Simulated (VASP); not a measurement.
# LiH16ClO8 in VASP: further runs

Runs on LiH16ClO8. Level: PBE. Tasks: single point.

Program: VASP 6.6.1. These are calculated values, not measurements. Logs are shortened: lines on timing, memory, paths and dates and some standing lists are left out, and cuts for length are marked.

**1. The cell of the first run**

The cell holds a disordered packing, 26 atoms: a = 6.573 Å, b = 6.573 Å, c = 6.573 Å, α = 90.00°, β = 90.00°, γ = 90.00°.

**2. Single point, PBE**

Input file INCAR:

```
SYSTEM = LiH16ClO8
PREC = Accurate
ENCUT = 650
EDIFF = 1E-6
ISMEAR = -1
SIGMA = 0.02
LREAL = .False.
LASPH = .True.
NELM = 120
ALGO = Normal
ISIF = 2
LWAVE = .False.
LCHARG = .False.
GGA = PE
NBANDS = 56
GGA_COMPAT = .False.
```

Input file KPOINTS:

```
Automatic mesh
0
Gamma
  1 1 1
  0 0 0
```

Input file POSCAR:

```
LiH16ClO8
1.0
    6.5731380000      0.0000000000      0.0000000000
    0.0000000000      6.5731380000      0.0000000000
    0.0000000000      0.0000000000      6.5731380000
O H Li Cl
8 16 1 1
Direct
    0.5722989537      0.6248613676      0.7295297923
    0.7636535244      0.6489594468      1.0706301922
    0.9985033024      0.2759869031      0.6275997857
    0.4554141416      0.8646250847      0.3428651582
    0.1750153427     -0.0042445480      0.0706511867
    0.0154416353      0.7884666350      0.4714491009
    0.3264802899      0.4058639876      0.2238961056
    0.4054988652      0.2667219219      0.6924242272
    0.5325614646      0.7068465625      0.6181522433
    0.5102737840      0.4788276163      0.7013240860
    0.7138143152      0.6624841894      0.9294190994
    0.7752157341      0.4963534920      1.0901490278
    0.9652923763      0.2508543104      0.4898573558
    0.9776761115      0.1476768022      0.6950409378
    0.5361061946      0.9893448152      0.3562986202
    0.5373993365      0.7852109601      0.2433540875
    0.1887835004      0.1306833966      0.1377272164
    0.3115102710     -0.0515887541      0.1016865917
   -0.0457163687      0.6562314681      0.4995330997
    0.1575655341      0.7628776393      0.5023932253
    0.3374491757      0.4689997380      0.0891050819
    0.4724988278      0.3562986202      0.2368123110
    0.2591912721      0.2764737329      0.6602478147
    0.4326852715      0.1447710363      0.7687956650
   -0.0695710329      0.8918723447      0.2096867584
    0.7616453511      0.1805226058      0.2228463787
```

Potentials or basis: VASP PAW PBE potentials, release 64 (O, H, Li_sv, Cl).

Run with:

```bash
$ cat potpaw_PBE.64/O/POTCAR potpaw_PBE.64/H/POTCAR potpaw_PBE.64/Li_sv/POTCAR potpaw_PBE.64/Cl/POTCAR > POTCAR
$ mpirun -np 1 vasp_gam > vasp.out
```

OUTCAR:

```text
SYSTEM = LiH16ClO8
   PREC = Accurate
   ENCUT = 650
   EDIFF = 1E-6
   ISMEAR = -1
   LREAL = .False.
   LASPH = .True.
   NELM = 120
   ISIF = 2
   GGA = PE

 ion  position               nearest neighbor table
   1  0.572  0.625  0.730-   9 0.95  10 1.06
   2  0.764  0.649  0.071-  11 0.99  12 1.01  25 2.14
   3  0.999  0.276  0.628-  13 0.95  14 0.96
   4  0.455  0.865  0.343-  15 0.98  16 1.00
   5  0.175  0.996  0.071-  18 0.97  17 0.99  25 1.97
   6  0.015  0.788  0.471-  20 0.97  19 0.98  25 1.93
   7  0.326  0.406  0.224-  21 0.98  22 1.02
   8  0.405  0.267  0.692-  24 0.96  23 0.99
   9  0.533  0.707  0.618-   1 0.95
  10  0.510  0.479  0.701-   1 1.06
  11  0.714  0.662  0.929-   2 0.99
  12  0.775  0.496  0.090-   2 1.01
  13  0.965  0.251  0.490-   3 0.95
  14  0.978  0.148  0.695-   3 0.96
[... 8 lines left out ...]
  23  0.259  0.276  0.660-   8 0.99
  24  0.433  0.145  0.769-   8 0.96
  25  0.930  0.892  0.210-   6 1.93   5 1.97   2 2.14  26 2.20
  26  0.762  0.181  0.223-  25 2.20

  LATTYP: Found a simple cubic cell.
 ALAT       =     6.5731380000

  Lattice vectors:

 A1 = (   6.5731380000,   0.0000000000,   0.0000000000)
 A2 = (   0.0000000000,   6.5731380000,   0.0000000000)
 A3 = (   0.0000000000,   0.0000000000,   6.5731380000)

Analysis of symmetry for initial positions (statically):
=====================================================================
 Subroutine PRICEL returns:
 Original cell was already a primitive cell.

 Routine SETGRP: Setting up the symmetry group for a
 simple cubic supercell.

 Subroutine GETGRP returns: Found  1 space group operations
 (whereof  1 operations were pure point group operations)
 out of a pool of 48 trial point group operations.

The static configuration has the point symmetry C_1 .

Analysis of symmetry for dynamics (positions and initial velocities):
=====================================================================
 Subroutine PRICEL returns:
 Original cell was already a primitive cell.

 Routine SETGRP: Setting up the symmetry group for a
 simple cubic supercell.

 Subroutine GETGRP returns: Found  1 space group operations
 (whereof  1 operations were pure point group operations)
 out of a pool of 48 trial point group operations.

The dynamic configuration has the point symmetry C_1 .

 Subroutine INISYM returns: Found  1 space group operations
 (whereof  1 operations are pure point group operations),
 and found     1 'primitive' translations

----------------------------------------------------------------------------------------

                                     Primitive cell

  volume of cell :     283.9999

  direct lattice vectors                    reciprocal lattice vectors
     6.573138000  0.000000000  0.000000000     0.152134338  0.000000000  0.000000000
     0.000000000  6.573138000  0.000000000     0.000000000  0.152134338  0.000000000
     0.000000000  0.000000000  6.573138000     0.000000000  0.000000000  0.152134338

  length of vectors
     6.573138000  6.573138000  6.573138000     0.152134338  0.152134338  0.152134338

  position of ions in fractional coordinates (direct lattice)
     0.572298954  0.624861368  0.729529792
     0.763653524  0.648959447  0.070630192
     0.998503302  0.275986903  0.627599786
     0.455414142  0.864625085  0.342865158
     0.175015343  0.995755452  0.070651187
     0.015441635  0.788466635  0.471449101
[... 18 lines left out ...]
     0.930428967  0.891872345  0.209686758
     0.761645351  0.180522606  0.222846379

  ion indices of the primitive-cell ions
   primitive index   ion index
                 1           1
                 2           2
                 3           3
                 4           4
                 5           5
                 6           6
[... 18 lines left out ...]
                25          25
                26          26

----------------------------------------------------------------------------------------

 KPOINTS: Automatic mesh

Automatic generation of k-mesh.
 Grid dimensions read from file:
[... 44 lines left out ...]
   TEBEG  =    0.0;   TEEND  =   0.0 temperature during run
   PSTRESS=    0.0 pullay stress
   NELECT =      74.0000    total number of electrons
   NUPDOWN=      -1.0000    fix difference up-down
   EMIN   =  10.00;   EMAX   =-10.00  energy-range for DOS
   EFERMI =   0.00;   METHOD = LEGACY
   ISMEAR =    -1;   SIGMA  =   0.02  broadening in eV -4-tet -1-fermi 0-gaus
   EFERMI_NEDOS =   21; number of points for ismear=-14 and -15
   IALGO  =     38    algorithm
   IMIX   =      4    mixing-type and parameters
     AMIX     =   0.40;   BMIX     =  1.00
     AMIX_MAG =   1.60;   BMIX_MAG =  1.00
  volume/ion in A,a.u.               =      10.92        73.71
  Fermi-wavevector in a.u.,A,eV,Ry     =   1.045633  1.975960 14.875910  1.093349
  Thomas-Fermi vector in A             =   2.180437
   LORBIT       =      0    0 simple, 1 ext, 2 COOP (PROOUT), +10 PAW based schemes
   GGA     = PE    functional components
   LHFCALC =     F    Hartree Fock is set to
   AEXX    =    0.0000 exact exchange contribution
   IVDW    =     0    specifies the selected vdW correction
   LEPSILON=     F    determine dielectric tensor
   LRPA    =     F    only Hartree local field effects (RPA)
 non-spin polarized calculation
  energy-cutoff  :      650.00
  volume of cell :      284.00
 maximum number of plane-waves:      5390
 NGX is ok and might be reduce to    54

 number of electron      73.9999996 magnetization

 Free energy of the ion-electron system (eV)
  ---------------------------------------------------
  ext. energy  EPLUGINS =         0.00000000
  ---------------------------------------------------
  free energy    TOTEN  =      -123.95560062 eV

  energy without entropy =     -123.95560062  energy(sigma->0) =     -123.95560062

 E-fermi :  -2.7467     XC(G=0):  -6.9016

 val. band max:       -3.3547002487   @ k =   0.0000   0.0000   0.0000
 cond. band min:       1.3374313661   @ k =   0.0000   0.0000   0.0000
 fundamental gap:      4.6921316147
 Fermi energy:        -2.7467434325

 k-point     1 :       0.0000    0.0000    0.0000
  band No.  band energies     occupation
      1     -45.4818      2.00000
      2     -22.4261      2.00000
      3     -22.2787      2.00000
      4     -22.1038      2.00000
      5     -21.8262      2.00000
      6     -21.7228      2.00000
[... 41 lines left out ...]
     48       6.7113      0.00000
     49       7.0523      0.00000
 [bands above 49 left out]

------------------------ aborting loop because EDIFF is reached ----------------------------------------

  FORCE on cell =-STRESS in cart. coord.  units (eV):
  Direction    XX          YY          ZZ          XY          YZ          ZX
  --------------------------------------------------------------------------------------
  -------------------------------------------------------------------------------------
  Total        2.0757880     -0.2381458      3.0602960     -0.8881323     -1.9697507      1.9641342
  in kB       11.7104971     -1.3434925     17.2645699     -5.0103720    -11.1122909     11.0806053
  external PRESSURE =       9.2105248 kB  Pullay stress =       0.0000000 kB

 VOLUME and BASIS-vectors are now :
 -----------------------------------------------------------------------------
  energy-cutoff  :      650.00
  volume of cell :      284.00
      direct lattice vectors                 reciprocal lattice vectors
     6.573138000  0.000000000  0.000000000     0.152134338  0.000000000  0.000000000
     0.000000000  6.573138000  0.000000000     0.000000000  0.152134338  0.000000000
     0.000000000  0.000000000  6.573138000     0.000000000  0.000000000  0.152134338

 POSITION                                       TOTAL-FORCE (eV/Angst)
 -----------------------------------------------------------------------------------
      3.76180      4.10730      4.79530        -0.329348     -2.137658      0.599978
      5.01960      4.26570      0.46426         0.472325     -0.910164      0.850635
      6.56330      1.81410      4.12530         0.892656      0.757521      1.565446
      2.99350      5.68330      2.25370         0.341201     -0.674575     -0.148506
      1.15040      6.54524      0.46440        -0.153549      1.011004     -0.128255
      0.10150      5.18270      3.09890        -0.192272     -0.476464      0.217621
[... 18 lines left out ...]
      6.11584      5.86240      1.37830         0.277645     -0.666191     -0.397080
      5.00640      1.18660      1.46480        -0.203207      0.615816      0.047824
 -----------------------------------------------------------------------------------
    total drift:                                0.000449     -0.000154      0.000101

  FREE ENERGIE OF THE ION-ELECTRON SYSTEM (eV)
  ---------------------------------------------------
  free  energy   TOTEN  =      -123.9556006184 eV

  energy  without entropy=     -123.9556006184  energy(sigma->0) =     -123.95560062
```

Wall time 86 s (1 thread of Intel Xeon 8481C, shared host); peak memory 0.42 GiB.

Results:

- Free energy: -123.9556 eV
- Pressure: 0.9 GPa
- Largest force: 2.245 eV/Å

Forces on the atoms (eV/Å):
```
O   -0.329 -2.138  0.600
O    0.472 -0.910  0.851
O    0.893  0.758  1.565
O    0.341 -0.675 -0.149
O   -0.154  1.011 -0.128
O   -0.192 -0.476  0.218
O    1.398 -0.293 -0.506
O    0.393  0.332 -0.338
H   -0.336  0.971 -1.383
H    0.730  1.347  0.517
H   -0.332 -0.101 -0.435
H    0.042  1.378 -0.014
H   -0.660 -0.313 -1.797
H   -0.209 -0.445  0.322
H    0.142  0.293  0.019
H   -0.108 -0.121  0.461
H   -0.321  0.051 -0.392
H    0.145 -0.750  0.297
H   -0.273  0.069  0.169
H    0.404  0.267 -0.292
H   -0.375  0.007  0.182
H   -1.199  0.172  0.266
H   -0.375 -0.235  0.077
H   -0.170 -0.148  0.239
Li   0.278 -0.666 -0.397
Cl  -0.203  0.616  0.048
```

Levels at points of the mesh, in eV from the Fermi level:
| k point | band 34 | band 35 | band 36 | band 37 | band 38 | band 39 | band 40 | band 41 |
| --- | --- | --- | --- | --- | --- | --- | --- | --- |
| (0.00, 0.00, 0.00) | -0.85 | -0.73 | -0.70 | -0.61 | 4.08 | 6.96 | 7.03 | 7.53 |

Caveat: the k points lie up to 0.96 Å⁻¹ apart, too coarse for converged energies, forces and pressures.

**3. Single point, PBE**

Input file INCAR:

```
PREC = Accurate ; ENCUT = 650
EDIFF = 1E-6 ; ISMEAR = -1
SIGMA = 0.002 ; LREAL = False
LASPH = True ; NELM = 120
ALGO = Normal ; ISIF = 2
LWAVE = False ; LCHARG = True
GGA = PE ; LELF = True
LVHAR = True ; NBANDS = 56
GGA_COMPAT = False
```

Input file KPOINTS:

```
Automatic mesh
0
Gamma
  1 1 1
```

Input file POSCAR:

```
LiH16ClO8
1.0
    6.5731380000      0.0000000000      0.0000000000
    0.0000000000      6.5731380000      0.0000000000
    0.0000000000      0.0000000000      6.5731380000
O H Li Cl
8 16 1 1
Direct
    0.6070312231      0.6116104667      0.6626819641
    0.7961798459      0.6580114399      1.0452389711
    1.0246856220      0.3248828794      0.5899921773
    0.4350433537      0.8706800314      0.2780711435
    0.1289490651      0.0040924137      0.0662545043
    0.0696318866      0.7577963524      0.4495873965
    0.2949884819      0.4760739848      0.2001783623
    0.3846108206      0.2026125117      0.7309902820
    0.5263391701      0.6837829968      0.5618168978
    0.5650573592      0.4627165899      0.6581940011
    0.7576290046      0.6736964902      0.9065685218
    0.7811641867      0.5138793678      1.0819489869
    0.9983968083      0.3150245743      0.4443691887
    0.8830789799      0.3104149038      0.6388881536
    0.5341740885      0.9639535942      0.3445842762
    0.5017999014      0.8097806558      0.1560594042
    0.0982939960      0.1473877469      0.0686125866
    0.2484505878     -0.0211923133      0.1609581299
    0.0288598840      0.6249222213      0.5054663389
    0.2162741753      0.7422786499      0.4311943550
    0.3618515236      0.5139402216      0.0654481923
    0.4087697535      0.3959448288      0.2545207479
    0.2668132025      0.2695364071      0.6804512548
    0.3463186076      0.0951448152      0.8164593532
   -0.0730396958      0.8475251851      0.2057464791
    0.7195193529      0.2001022951      0.2329176719
```

Potentials or basis: VASP PAW PBE potentials, release 64 (O, H, Li_sv, Cl).

Run with:

```bash
$ cat potpaw_PBE.64/O/POTCAR potpaw_PBE.64/H/POTCAR potpaw_PBE.64/Li_sv/POTCAR potpaw_PBE.64/Cl/POTCAR > POTCAR
$ mpirun -np 1 vasp_gam > vasp.out
```

Wall time 42 s (1 thread of Intel Xeon (Emerald Rapids), shared host); peak memory 0.42 GiB.

The run converged. Its results:

- Free energy: -123.5956 eV
- Pressure: 0.8 GPa
- Largest force: 3.056 eV/Å

Forces in eV/Å, atoms in the order of the input:
```
O   -0.146 -1.538  0.296
O    0.115 -0.179  1.337
O   -1.153  0.549  0.157
O    0.382 -0.615  0.163
O    0.551 -0.630  0.083
O   -0.403 -0.414  0.364
O    1.154  0.095 -1.759
O    2.688  1.177 -0.855
H   -0.011 -0.116 -0.197
H    0.054  1.448  0.041
H   -0.464 -0.052 -1.533
H   -0.025 -0.113 -0.002
H    0.081 -0.315 -0.501
H    0.805 -0.035  0.101
H   -0.149  0.156 -0.806
H    0.046  0.393  1.086
H   -0.025  0.526  0.136
H   -0.387  0.309 -0.416
H   -0.022  0.250  0.083
H   -0.032  0.207 -0.429
H   -1.151 -0.465  1.327
H    0.019 -0.295  0.180
H   -1.559  0.092 -0.280
H   -0.861 -1.268  1.155
Li   0.203  0.355  0.146
Cl   0.291  0.480  0.121
```

Stress tensor (GPa, compression positive):
```
 1.59  0.06  0.72
 0.06  0.50 -0.18
 0.72 -0.18  0.27
```

Levels at points of the mesh, in eV from the Fermi level:
| k point | band 33 | band 34 | band 35 | band 36 | band 37 | band 38 | band 39 | band 40 | band 41 | band 42 |
| --- | --- | --- | --- | --- | --- | --- | --- | --- | --- | --- |
| (0.00, 0.00, 0.00) | -0.78 | -0.51 | -0.38 | -0.17 | -0.10 | 4.06 | 6.87 | 7.22 | 7.55 | 7.79 |

Caveat: the k points lie up to 0.96 Å⁻¹ apart, too coarse for converged energies, forces and pressures; the atoms stand as in a frame of molecular dynamics.

**4. Single point, PBE**

Input file INCAR:

```
SYSTEM = LiH16ClO8
PREC = Accurate
ENCUT = 650
EDIFF = 1E-6
ISMEAR = -1
SIGMA = 0.002
LREAL = .FALSE.
LASPH = .TRUE.
NELM = 120
ALGO = Normal
ISIF = 2
LWAVE = .FALSE.
LCHARG = .FALSE.
GGA = PE
NBANDS = 56
GGA_COMPAT = .FALSE.
```

Input file KPOINTS:

```
regular mesh
0
G
  1 1 1
  0 0 0
```

Input file POSCAR:

```
LiH16ClO8
1.0
    6.5731380000      0.0000000000      0.0000000000
    0.0000000000      6.5731380000      0.0000000000
    0.0000000000      0.0000000000      6.5731380000
O H Li Cl
8 16 1 1
Direct
    0.6061032037      0.6369560475      0.6761458530
    0.7624060228      0.6574333294      1.0531955970
    1.0260548310      0.3127273458      0.5754785614
    0.4256262382      0.8587831261      0.2942582371
    0.1248566514      0.0419434371      0.0418217296
    0.0564418395      0.7396315124      0.4535885296
    0.3046033721      0.4287602056      0.2004978444
    0.3973901050      0.2317005972      0.7219839291
    0.5602803410      0.7543733298      0.5964274598
    0.4920480903      0.5498134985      0.6619669327
    0.7177698080      0.6655877299      0.9090178846
    0.7716862175      0.5155072052      1.0986076970
    0.9275326336      0.2619601171      0.4666872961
    0.9483446111      0.2937105535      0.7033474727
    0.5355737245      0.9651554554      0.3044816646
    0.5033668850      0.7502200623      0.2344390153
    0.1156981643      0.1585239805      0.1394615479
    0.2475225684     -0.0308072035      0.0940646614
    0.0239763717      0.5959102030      0.4823419195
    0.1991286354      0.7588308659      0.4190083945
    0.2993851643      0.4061378295      0.0587847083
    0.4284407234      0.3604975280      0.2481311057
    0.2550532181      0.2168370723      0.6700452661
    0.3888249418      0.1494111336      0.8525151914
   -0.0727962809      0.8594068769      0.2127750855
    0.7395402318      0.2004674175      0.2296163568
```

Run with:

```bash
$ cat potpaw_PBE.64/O/POTCAR potpaw_PBE.64/H/POTCAR potpaw_PBE.64/Li_sv/POTCAR potpaw_PBE.64/Cl/POTCAR > POTCAR
$ mpirun -np 1 vasp_gam > vasp.out
```

It used 40 s of CPU time on 1 thread of Intel(R) Xeon(R) Processor (Emerald Rapids), with other jobs on the host.

The run converged. Its results:

```yaml
Free_energy: -124.0428 eV
Pressure: 0.1 GPa
Largest_force: 1.940 eV/Å
```

Forces in eV/Å, atoms in the order of the input:
```
O    0.685  1.400 -0.344
O    0.372  0.500  0.606
O   -1.257 -0.263  0.152
O    0.590  0.992  0.468
O    0.462 -0.038  0.996
O   -1.040  0.268 -0.199
O   -0.160  0.273  1.632
O   -0.515 -1.049  1.549
H    0.340  0.107  0.129
H   -1.008 -1.608  0.258
H   -0.160 -0.406  0.046
H   -0.130 -0.015 -0.375
H    0.586  0.297  0.633
H    0.300  0.148 -0.660
H   -0.731  0.141  0.015
H    0.214 -1.057 -0.699
H    0.035 -0.445 -0.658
H   -0.230  0.126 -0.056
H    0.599  0.160  0.078
H    0.360 -0.363  0.048
H    0.210 -0.151 -1.681
H    0.067 -0.061 -0.163
H    0.532  0.285 -0.127
H    0.200  0.928 -1.536
Li  -0.127 -0.034 -0.354
Cl  -0.195 -0.137  0.240
```

Stress tensor (GPa, compression positive):
```
 0.71 -0.20 -0.73
-0.20  0.19  1.11
-0.73  1.11 -0.65
```

Levels at points of the mesh, in eV from the Fermi level:
```
           k point  band 33  band 34  band 35  band 36  band 37  band 38  band 39  band 40  band 41  band 42
(0.00, 0.00, 0.00)    -0.64    -0.61    -0.45    -0.33    -0.13     4.51     7.34     7.53     7.81     8.21
```

Caveat: the k points lie up to 0.96 Å⁻¹ apart, too coarse for converged energies, forces and pressures; the atoms stand as in a frame of molecular dynamics.

**5. The runs side by side**

| cell | smearing | pressure (GPa) | largest force (eV/Å) |
| --- | --- | --- | --- |
| as given, atomic positions A | fermi-dirac 0.02 eV | 0.9 | 2.24 |
| as given, atomic positions B | fermi-dirac 0.002 eV | 0.8 | 3.06 |
| as given, atomic positions C | fermi-dirac 0.002 eV | 0.1 | 1.94 |

Alike in all rows: task single point; level PBE; potentials or basis VASP PAW PBE potentials, release 64 (O, H, Li_sv, Cl); no spin polarisation; k mesh 1 × 1 × 1; cutoff (eV) 650.

Caveats: all runs use coarse meshes; the atoms stand as in a frame of molecular dynamics (at least some runs).

Absolute energies hang on the potentials; compare differences alone.
